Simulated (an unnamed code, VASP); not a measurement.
# NbN: VASP beside the unnamed code

The input INCAR:

```
SYSTEM = NbN
ALGO = Normal
DIPOL = 0.5 0.5 0.304
EDIFF = 1E-6
ENCUT = 520
GGA = PE
GGA_COMPAT = .FALSE.
IDIPOL = 3
ISIF = 2
ISMEAR = 0
ISPIN = 2
IVDW = 12
LASPH = .TRUE.
LCHARG = .FALSE.
LDIPOL = .TRUE.
LMAXMIX = 4
LORBIT = 11
LREAL = .FALSE.
LWAVE = .FALSE.
MAGMOM = 0 0 0 3
NBANDS = 30
NELM = 200
NELMDL = -8
PREC = Accurate
SIGMA = 0.1
```

KPOINTS

```
k-points
0
G
  9 9 1
  0 0 0
```

Contents of POSCAR:

```
NbN
1.0
    3.1149508386      0.0000000000      0.0000000000
   -1.5574754193      2.6976265578      0.0000000000
    0.0000000000      0.0000000000     19.2644701029
Nb N
2 2
Direct
    0.3333333333      0.6666666667      0.3251825806
    0.6666666667      0.3333333333      0.2076361290
    0.0000000000      0.0000000000      0.2664093548
    0.7777777778      0.2222222222      0.4180997484
```

Input for the unnamed code:

```yaml
crystal:
  lattice:
    - [3.1149508386, 0.0, 0.0]
    - [-1.5574754193, 2.6976265578, 0.0]
    - [0.0, 0.0, 19.2644701029]
  atoms:
    - { symbol: Nb, position: [0.3333333333, 0.6666666667, 0.3251825806] }
    - { symbol: Nb, position: [0.6666666667, 0.3333333333, 0.207636129] }
    - { symbol: "N", position: [0.0, 0.0, 0.2664093548] }
    - { symbol: "N", position: [0.7777777778, 0.2222222222, 0.4180997484], spin: 3.0 }
basis:
  ecutwfc: 420
kpoints:
  mp_grid: { grid: [9, 9, 1] }
hamiltonian:
  xc: pbe
  pseudopotentials: { kind: paw, paw: { folder: soft_1 } }
  dispersion: d3bj
scf:
  occupations: { method: gaussian, width: 0.1 }
output:
  forces: true
  eigenvalues: true
  populations: true
magnetization:
  spin_polarized: true
efield:
  axis: 3
  dipole_correction: true
  ramp_width: 0.04
```

Alike in both runs: task single point; functional PBE; dispersion D3(BJ); k mesh 9 × 9 × 1; occupations gaussian, width 0.1 eV; collinear spin.

|  | VASP | unnamed code |
| --- | --- | --- |
| version | VASP 6.6.1 | unnamed code |
| potentials or method | VASP PAW PBE potentials, release 64 (Nb_sv, N), cutoff 520 eV | scalar-relativistic, plane waves, PAW |
| valence electrons in the cell | 36 | 36 |

|  | VASP | unnamed code | unnamed code less VASP |
| --- | --- | --- | --- |
| gap on the k mesh at the Fermi level (eV) | none | none | - |
| rms of the force components (eV/Å) | 2.284 | 2.285 | +0.0018 |
| net moment per atom (μB) | 0.01 | 0.00 | -0.005 |

Atom by atom the forces differ by 0.007 eV/Å (rms over components). A gap of «none» marks a metal or a gap that the smearing closes. The unnamed code's warnings: seeded moment not kept.

Cost of the runs:

|  | VASP | unnamed code |
| --- | --- | --- |
| wall time | not given | 76 s |
| run on | 1 core | 1 thread |
| processor | AMD EPYC 9R45 (Zen 5) | Arm Neoverse N1 |
| launch command | `mpirun -np 1 vasp_std > vasp.out` | `dft run input.yaml --threads 1 --pin off --max-ram 3072MiB --backend cpu --events-out ev --progress --plain --runs-dir out` |

Each time is that of a single run on a shared host, so it is rough. A run may also have computed things that aren't shown. The unnamed code was a development build.
